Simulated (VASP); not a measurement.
# B3Ru (Fm-3m) in VASP: further runs

B3Ru is run at these levels: PBE, PBEsol; tasks: relaxation of cell and atoms, single point.

All numbers are computed with VASP 6.6.1; they aren't measurements. Logs are shortened: lines on timing, memory, paths and dates and some standing lists are left out, and cuts for length are marked.

## Step 1: The cell of the first run

The structure is cubic, space group Fm-3m (No. 225). Conventional cell: a = 5.108 Å, b = 5.108 Å, c = 5.108 Å, α = 90.00°, β = 90.00°, γ = 90.00°. Within 2.9 Å of B (site symmetry -43m) lie 10 B at 2.21 to 2.55 Å and 4 Ru at 2.21 Å. B (site symmetry m-3m) has 8 B at 2.21 Å and 6 Ru at 2.55 Å within 2.9 Å. Within 2.9 Å of Ru (site symmetry m-3m) lie 14 B at 2.21 to 2.55 Å.

The cell was generated, and may not be a known phase.

## Step 2: Relaxation of cell and atoms, PBE

File INCAR:

```
PREC = Accurate
ENCUT = 500
EDIFF = 1E-7
ISMEAR = 0
SIGMA = 0.1
LREAL = False
LASPH = True
NELM = 120
ALGO = Normal
ISIF = 3
LWAVE = False
LCHARG = False
GGA = PE
IBRION = 2
NSW = 100
EDIFFG = -0.01
GGA_COMPAT = False
NELMIN = 4
```

File KPOINTS:

```
regular mesh
0
Gamma
  16 16 16
```

File POSCAR:

```
B3Ru
1.0
    0.0000000000      2.5539258118      2.5539258118
    2.5539258118      0.0000000000      2.5539258118
    2.5539258118      2.5539258118      0.0000000000
B Ru
3 1
Direct
    0.2500000000      0.2500000000      0.2500000000
    0.7500000000      0.7500000000      0.7500000000
    0.5000000000      0.5000000000      0.5000000000
    0.0000000000      0.0000000000      0.0000000000
```

Potentials or basis: VASP PAW PBE potentials, release 64 (B, Ru_pv).

Launch:

```console
cat potpaw_PBE.64/B/POTCAR potpaw_PBE.64/Ru_pv/POTCAR > POTCAR
mpirun -np 1 vasp_std > vasp.out
```

OUTCAR:

```text
PREC = Accurate
   ENCUT = 500
   EDIFF = 1E-7
   ISMEAR = 0
   LREAL = False
   LASPH = True
   NELM = 120
   ISIF = 3
   GGA = PE
   IBRION = 2
   NSW = 100
   EDIFFG = -0.01
   NELMIN = 4

 ion  position               nearest neighbor table
   1  0.250  0.250  0.250-   4 2.21   4 2.21   4 2.21   4 2.21
   2  0.750  0.750  0.750-   4 2.21   4 2.21   4 2.21   4 2.21
   3  0.500  0.500  0.500-   4 2.55   4 2.55   4 2.55   4 2.55   4 2.55   4 2.55
   4  0.000  0.000  0.000-   2 2.21   2 2.21   2 2.21   1 2.21   2 2.21   1 2.21   1 2.21   1 2.21
                             3 2.55   3 2.55   3 2.55   3 2.55   3 2.55   3 2.55

  LATTYP: Found a face centered cubic cell.
 ALAT       =     5.1078516236

  Lattice vectors:

 A1 = (   0.0000000000,   2.5539258118,   2.5539258118)
 A2 = (   2.5539258118,   0.0000000000,   2.5539258118)
 A3 = (   2.5539258118,   2.5539258118,   0.0000000000)

Analysis of symmetry for initial positions (statically):
=====================================================================
 Subroutine PRICEL returns:
 Original cell was already a primitive cell.

 Routine SETGRP: Setting up the symmetry group for a
 face centered cubic supercell.

 Subroutine GETGRP returns: Found 48 space group operations
 (whereof 48 operations were pure point group operations)
 out of a pool of 48 trial point group operations.

The static configuration has the point symmetry O_h .

Analysis of symmetry for dynamics (positions and initial velocities):
=====================================================================
 Subroutine PRICEL returns:
 Original cell was already a primitive cell.

 Routine SETGRP: Setting up the symmetry group for a
 face centered cubic supercell.

 Subroutine GETGRP returns: Found 48 space group operations
 (whereof 48 operations were pure point group operations)
 out of a pool of 48 trial point group operations.

The dynamic configuration has the point symmetry O_h .

 Subroutine INISYM returns: Found 48 space group operations
 (whereof 48 operations are pure point group operations),
 and found     1 'primitive' translations

----------------------------------------------------------------------------------------

                                     Primitive cell

  volume of cell :      33.3162

  direct lattice vectors                    reciprocal lattice vectors
     0.000000000  2.553925812  2.553925812    -0.195777026  0.195777026  0.195777026
     2.553925812  0.000000000  2.553925812     0.195777026 -0.195777026  0.195777026
     2.553925812  2.553925812  0.000000000     0.195777026  0.195777026 -0.195777026

  length of vectors
     3.611796520  3.611796520  3.611796520     0.339095756  0.339095756  0.339095756

  position of ions in fractional coordinates (direct lattice)
     0.250000000  0.250000000  0.250000000
[... 109 lines left out ...]
   AEXX    =    0.0000 exact exchange contribution
   IVDW    =     0    specifies the selected vdW correction
   LEPSILON=     F    determine dielectric tensor
   LRPA    =     F    only Hartree local field effects (RPA)
 conjugate gradient relaxation of ions
 non-spin polarized calculation
 Gauss-broadening in eV      SIGMA  =   0.10
  energy-cutoff  :      500.00
  volume of cell :       33.32
 maximum number of plane-waves:       877
   NGX = 13   NGY = 13   NGZ = 13

--------------------------------------- Ionic step        1  -------------------------------------------

 number of electron      23.0000000 magnetization

 Free energy of the ion-electron system (eV)
  ---------------------------------------------------
  ext. energy  EPLUGINS =         0.00000000
  ---------------------------------------------------
  free energy    TOTEN  =       -24.66754439 eV

  energy without entropy =      -24.65786296  energy(sigma->0) =      -24.66270368

------------------------ aborting loop because EDIFF is reached ----------------------------------------

  FORCE on cell =-STRESS in cart. coord.  units (eV):
  Direction    XX          YY          ZZ          XY          YZ          ZX
  --------------------------------------------------------------------------------------
  -------------------------------------------------------------------------------------
  Total       -0.0855499     -0.0855499     -0.0855499     -0.0000000      0.0000000     -0.0000000
  in kB       -4.1141025     -4.1141025     -4.1141025     -0.0000000      0.0000000     -0.0000000
  external PRESSURE =      -4.1141025 kB  Pullay stress =       0.0000000 kB
[... 63 lines left out ...]
--------------------------------------- Ionic step        3  -------------------------------------------

 number of electron      23.0000000 magnetization

 Free energy of the ion-electron system (eV)
  ---------------------------------------------------
  ext. energy  EPLUGINS =         0.00000000
  ---------------------------------------------------
  free energy    TOTEN  =       -24.66761239 eV

  energy without entropy =      -24.65795941  energy(sigma->0) =      -24.66278590

 E-fermi :  10.7190     XC(G=0): -13.1953

 val. band max:       10.7161240626   @ k =  -0.2500   0.0625   0.0000
 cond. band min:      10.7212313214   @ k =  -0.3750   0.2500   0.0000
 fundamental gap:      0.0051072588
 Fermi energy:        10.7189558860

 k-point     1 :       0.0000    0.0000    0.0000
  band No.  band energies     occupation
      1     -32.4120      2.00000
      2     -32.4120      2.00000
      3     -32.4120      2.00000
      4      -4.0279      2.00000
      5       4.2324      2.00000
      6       4.2324      2.00000
      7       4.2324      2.00000
      8       7.9073      2.00000
      9       7.9073      2.00000
     10       9.4248      2.00000
     11       9.4248      2.00000
     12       9.4248      2.00000
     13       9.9327      2.00000
     14      13.8107      0.00000
[... 401 lines left out ...]
      2     -32.4140      2.00000
      3     -32.4126      2.00000
      4      -3.8551      2.00000
      5       3.9042      2.00000
      6       4.1839      2.00000
      7       4.3515      2.00000
      8       7.0962      2.00000
      9       7.6110      2.00000
     10       9.6356      2.00000
     11       9.6690      2.00000
     12      10.3859      2.00000
     13      10.4336      1.99995
     14      14.1626      0.00000
     15      14.2501      0.00000

 [... further k-points ...]

------------------------ aborting loop because EDIFF is reached ----------------------------------------

  FORCE on cell =-STRESS in cart. coord.  units (eV):
  Direction    XX          YY          ZZ          XY          YZ          ZX
  --------------------------------------------------------------------------------------
  -------------------------------------------------------------------------------------
  Total        0.0020658      0.0020658      0.0020658      0.0000000     -0.0000000      0.0000000
  in kB        0.0995028      0.0995028      0.0995028      0.0000000     -0.0000000      0.0000000
  external PRESSURE =       0.0995028 kB  Pullay stress =       0.0000000 kB
[... 19 lines left out ...]
  FREE ENERGIE OF THE ION-ELECTRON SYSTEM (eV)
  ---------------------------------------------------
  free  energy   TOTEN  =       -24.6676123920 eV

  energy  without entropy=      -24.6579594128  energy(sigma->0) =      -24.66278590

 reached required accuracy - stopping structural energy minimisation
```

Run time: 1.9 min. Hardware: 1 thread of Intel Xeon 8259CL, shared host; peak memory 0.21 GiB.

Results:

| Item | Value |
| --- | --- |
| Free energy | -24.6676 eV |
| Relaxed volume | 8.32 Å³/atom |
| Relaxed cell | a = 3.610 Å, b = 3.610 Å, c = 3.610 Å, α = 60.00°, β = 60.00°, γ = 60.00° |
| Space group after relaxing (to 0.1 Å) | Fm-3m (No. 225) |
| Energy gained by relaxing | 0.0 meV/atom |
| Ionic steps | 3 |
| Pressure after relaxing | 0.0 GPa |
| Band gap on the k mesh | zero (an odd number of electrons rules out a gap without spin polarisation) |

Final structure:
```yaml
crystal:
  lattice:
    - [0.00000, 2.55258, 2.55258]
    - [2.55258, 0.00000, 2.55258]
    - [2.55258, 2.55258, 0.00000]
  atoms:
    - { symbol: B, position: [0.25000, 0.25000, 0.25000] }
    - { symbol: B, position: [0.75000, 0.75000, 0.75000] }
    - { symbol: B, position: [0.50000, 0.50000, 0.50000] }
    - { symbol: Ru, position: [0.00000, 0.00000, 0.00000] }
```

Caveat: an odd number of electrons without spin polarisation forces a metal; a magnetic or distorted state may lie lower.

## Step 3: Single point, PBEsol, collinear spin, ferrimagnetic start

File INCAR:

```
SYSTEM = B3Ru
ALGO = Normal
EDIFF = 1E-6
ENCUT = 500
GGA = PS
GGA_COMPAT = .FALSE.
ISIF = 2
ISMEAR = 0
ISPIN = 2
LASPH = .TRUE.
LCHARG = .FALSE.
LMAXMIX = 4
LORBIT = 11
LREAL = .FALSE.
LWAVE = .FALSE.
MAGMOM = -0.5 2 -4 2
NBANDS = 24
NELM = 200
PREC = Accurate
SIGMA = 0.1
```

File KPOINTS:

```
k-points
0
G
  16 16 16
  0 0 0
```

File POSCAR:

```
B3Ru
1.0
    0.0000000000      2.5525068156      2.5525068156
    2.5525068156      0.0000000000      2.5525068156
    2.5525068156      2.5525068156      0.0000000000
B Ru
3 1
Direct
    0.2500000000      0.2500000000      0.2500000000
    0.7500000000      0.7500000000      0.7500000000
    0.5000000000      0.5000000000      0.5000000000
    0.0000000000      0.0000000000      0.0000000000
```

Potentials or basis: VASP PAW PBE potentials, release 64 (B, Ru_pv).

Launch:

```console
cat potpaw_PBE.64/B/POTCAR potpaw_PBE.64/Ru_pv/POTCAR > POTCAR
mpirun -np 1 vasp_std > vasp.out
```

It took 3.1 min on 1 thread of Intel Xeon 8259CL, shared host; peak memory 0.29 GiB.

It converged, with:

| Property | Result |
| --- | --- |
| Free energy | -26.8703 eV |
| Pressure | -5.8 GPa |
| Net moment | 0.00 μB per cell |
| Valence electrons inside the program's atomic spheres | B 1.67, 1.51 (each value once); Ru 13.07 |

Levels at points of the mesh, in eV from the Fermi level:
Spin up:
| k point | band 9 | band 10 | band 11 | band 12 | band 13 | band 14 | band 15 | band 16 |
| --- | --- | --- | --- | --- | --- | --- | --- | --- |
| (0.00, 0.00, 0.00) | -2.84 | -1.30 | -1.30 | -1.30 | -0.72 | 3.15 | 5.06 | 5.06 |
| (0.50, 0.00, 0.00) | -2.63 | -2.63 | -1.53 | -0.58 | -0.58 | 3.28 | 3.28 | 5.77 |
| (0.50, 0.50, 0.00) | -2.82 | -2.82 | -1.93 | -1.55 | 2.08 | 4.65 | 5.82 | 6.95 |
Spin down:
| k point | band 8 | band 9 | band 10 | band 11 | band 12 | band 13 | band 14 | band 15 | band 16 | band 17 |
| --- | --- | --- | --- | --- | --- | --- | --- | --- | --- | --- |
| (0.00, 0.00, 0.00) | -2.84 | -2.84 | -1.30 | -1.30 | -1.30 | -0.72 | 3.15 | 5.06 | 5.06 | 5.06 |
| (0.50, 0.00, 0.00) | -2.67 | -2.63 | -2.63 | -1.53 | -0.58 | -0.58 | 3.28 | 3.28 | 5.77 | 6.13 |
| (0.50, 0.50, 0.00) | -5.76 | -2.82 | -2.82 | -1.93 | -1.55 | 2.08 | 4.65 | 5.82 | 6.95 | 6.95 |

Caveat: the cell stands under tension; an empty level that is flat over the whole mesh can mark a ghost state of the potentials, or a narrow d or f band; the PAW data sets were made with another functional, which shifts forces and pressure a little.
